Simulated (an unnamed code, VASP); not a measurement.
## AlN: VASP beside the unnamed code

File INCAR:

```
PREC = Accurate
ENCUT = 520
EDIFF = 1E-7
ISMEAR = 0
SIGMA = 0.05
LREAL = F
LASPH = T
NELM = 100
ALGO = Normal
ISIF = 2
LWAVE = F
LCHARG = T
GGA = CA
LELF = T
LVHAR = T
NBANDS = 26
```

The input KPOINTS:

```
Automatic mesh
0
Gamma
  8 6 4
```

Contents of POSCAR:

```
AlN
1.0
   -1.6378403119      2.8368226349      0.0000000000
    0.0000000000      0.0000000000      4.1006264518
    4.9135209358      2.8368226349      0.0000000000
Al N
4 4
Direct
    0.6602031335      0.7500000000      0.0938852835
    1.0000000000      0.7500000000      0.6666666667
    0.0000000000      0.2500000000      0.3333333333
    0.5000000000      0.2500000000      0.8333333333
    0.5000000000      0.2500000000      0.1666666667
    1.0000000000      0.2500000000      0.6666666667
    0.0000000000      0.7500000000      0.3333333333
    0.5000000000      0.7500000000      0.8333333333
```

Input for the unnamed code:

```yaml
crystal:
  lattice:
    - [-1.6378403119, 2.8368226349, 0.0]
    - [0.0, 0.0, 4.1006264518]
    - [4.9135209358, 2.8368226349, 0.0]
  atoms:
    - { symbol: Al, position: [0.6602031335, 0.75, 0.0938852835] }
    - { symbol: Al, position: [1.0, 0.75, 0.6666666667] }
    - { symbol: Al, position: [0.0, 0.25, 0.3333333333] }
    - { symbol: Al, position: [0.5, 0.25, 0.8333333333] }
    - { symbol: "N", position: [0.5, 0.25, 0.1666666667] }
    - { symbol: "N", position: [1.0, 0.25, 0.6666666667] }
    - { symbol: "N", position: [0.0, 0.75, 0.3333333333] }
    - { symbol: "N", position: [0.5, 0.75, 0.8333333333] }
basis:
  ecutwfc: 420
kpoints:
  mp_grid: { grid: [8, 6, 4] }
hamiltonian:
  xc: lda
  pseudopotentials: { kind: paw, paw: { folder: soft_1 } }
scf:
  occupations: { method: gaussian, width: 0.05 }
output:
  forces: true
  stress: true
  eigenvalues: true
  write_density: true
  write_potential: true
  elf: true
  volumetric_format: npy
```

Alike in both runs: task single point; functional LDA; k mesh 8 × 6 × 4; occupations gaussian, width 0.05 eV; no spin polarisation.

|  | VASP | unnamed code |
| --- | --- | --- |
| version | VASP 6.6.1 | unnamed code |
| potentials or method | VASP PAW LDA potentials, release 64 (Al, N), cutoff 520 eV | scalar-relativistic, plane waves, PAW |
| valence electrons in the cell | 32 | 32 |

The unnamed code gave:

```
gap on the k mesh at the Fermi level (eV)                     : 1.98
least direct gap on the mesh (eV)                             : 1.98
pressure (GPa)                                                : 10.8
traceless stress, the component that is largest in VASP (GPa) : 16.22
rms of the force components (eV/Å)                            : 2.918
```

Q: Which values does VASP return?

A: gap on the k mesh at the Fermi level (eV): 1.98; least direct gap on the mesh (eV): 1.98; pressure (GPa): 11.8; traceless stress, the component that is largest in VASP (GPa): 16.84; rms of the force components (eV/Å): 2.963.

LDA's correlation is that of Perdew and Zunger in VASP and of Perdew and Wang (1992) in the unnamed code. Atom by atom the forces differ by 0.055 eV/Å (rms over components).

Cost of the runs:

|  | VASP | unnamed code |
| --- | --- | --- |
| wall time | not given | 17 s |
| run on | 1 core | 2 threads |
| processor | Intel Xeon 6975P-C (Granite Rapids) | Arm Neoverse N1 |
| launch command | `mpirun -np 1 vasp_std > vasp.out` | `dft run input.yaml --threads 2 --pin off --max-ram 4096MiB --backend cpu --events-out ev --progress --plain --runs-dir out` |

Each time is that of a single run on a shared host, so it is rough. A run may also have computed things that aren't shown. The unnamed code was a development build.
